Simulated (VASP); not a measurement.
## MgSe: single point with PBE

The system is MgSe.

```
Mg Se
1.0
     3.88582    0.00000    0.00000
    -1.94291    3.36522    0.00000
     0.00000    0.00000    6.45796
Mg Se
2 2
Cartesian
  0.0000 0.0000 0.0000
  0.0000 0.0000 3.2290
  0.0000 2.2435 1.6145
  1.9429 1.1217 4.8435
```

| Item | Value |
| --- | --- |
| Program | VASP 6.6.1 |
| Task | single point |
| Functional | PBE |
| Potentials or basis | VASP PAW PBE potentials, release 64 (Mg, Se) |
| Cutoff | 600 eV |
| k mesh | 4 × 4 × 2 |
| Occupations | gaussian, width 0.15 eV |
| Spin | no spin polarisation |
| Dipole correction | no |
| Further INCAR settings | ALGO = Normal; EDIFF = 1e-06; NBANDS = 16 |

- Pressure: -0.3 GPa
- Band gap on the k mesh: 2.19 eV, direct

Stress tensor (GPa, compression positive):
```
-0.17  0.00  0.00
 0.00 -0.17  0.00
 0.00  0.00 -0.66
```

Levels at points of the mesh, in eV from the valence-band top:
```csv
k point,band 6,band 7,band 8,band 9,band 10,band 11
"(0.00, 0.00, 0.00)",-0.09,0.00,0.00,2.19,3.76,6.36
"(0.50, 0.00, 0.00)",-1.66,-1.61,-0.53,3.47,3.63,4.12
"(0.00, 0.00, 0.50)",-0.22,-0.22,-0.22,3.73,3.73,6.75
"(0.50, 0.00, 0.50)",-1.43,-1.14,-1.14,3.19,3.19,4.84
```

Run time: 19 s on 1 thread of Intel(R) Xeon(R) 6975P-C (Granite Rapids), on a shared host, peak memory 0.22 GiB.

Caveat: the k points lie up to 0.49 Å⁻¹ apart. A hybrid or GW would open this gap; PBE tends to underestimate it.
